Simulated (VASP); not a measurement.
TaS2 (r.ap), 3 atoms in the cell. The cell holds a slab with vacuum, 3 atoms: a = 3.238 Å, b = 3.238 Å, c = 24.520 Å, α = 90.00°, β = 90.00°, γ = 120.00°. 

* Program: VASP 6.6.1
* Task: single point
* Functional: PBEsol
* Potentials or basis: VASP PAW PBE potentials, release 64 (S, Ta_pv)
* Cutoff: 400 eV
* k mesh: 12 × 12 × 1
* Occupations: gaussian, width 0.04 eV
* Spin: no spin polarisation
* Dipole correction: yes
* Further INCAR settings: ALGO = Normal; EDIFF = 1e-06; NBANDS = 18; NELMDL = -8

Potentials or basis: VASP PAW PBE potentials, release 64 (S, Ta_pv).

The run is started by

```bash
$ cat potpaw_PBE.64/S/POTCAR potpaw_PBE.64/Ta_pv/POTCAR > POTCAR
$ mpirun -np 1 vasp_std > vasp.out
```

Hardware: 1 thread of Intel Xeon 8259CL (shared host).

Task: Estimate the wall time of this run.

Result: Run time: 3 min on 1 thread of Intel Xeon 8259CL (shared host), peak memory 0.29 GiB. Counts: scf iterations 26, k points 19.
